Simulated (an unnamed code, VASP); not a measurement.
One calculation of GaAs, two programs

```
Ga As
1.0
     0.00000    2.83309    2.83309
     2.83309    0.00000    2.83309
     2.83309    2.83309    0.00000
Ga As
1 1
Direct
  0.00000 0.00000 0.00000
  0.25000 0.25000 0.25000
```

Alike in both runs: task single point; functional r2SCAN; k mesh 8 × 8 × 8; no spin polarisation.

|  | VASP | unnamed code |
| --- | --- | --- |
| version | VASP 6.6.1 | unnamed code |
| potentials or method | VASP PAW PBE potentials, release 64 (Ga_d, As) | plane waves, PAW |
| plane-wave cutoff (eV) | 520 | 500 |
| occupations | gaussian, width 0.01 eV | fixed |
| valence electrons in the cell | 18 | 28 |

```csv
,VASP,unnamed code,unnamed code less VASP
gap on the k mesh at the Fermi level (eV),0.94,0.96,+0.019
pressure (GPa),0.1,0.0,-0.12
```

VASP's potentials were made for PBE, not for r2SCAN. VASP's potentials hold 18 valence electrons a cell and the unnamed code's 28, so a difference there can come from the potentials and not from the codes.

Time and hardware:

|  | VASP | unnamed code |
| --- | --- | --- |
| wall time | not given | 3.6 s |
| run on | 1 core | 2 threads |
| processor | Intel Xeon Platinum 8375C (Ice Lake) | Arm Neoverse V1 |
| launch command | `mpirun -np 1 vasp_std > vasp.out` | `dft run input.yaml --threads 2 --pin off --max-ram 2211MiB --backend cpu --events-out ev --progress --plain --runs-dir out` |

Each time is that of a single run on a host shared with other jobs, which can slow it. A time includes anything else that the run computed. The unnamed code was a development build. These times show the scale of the cost.
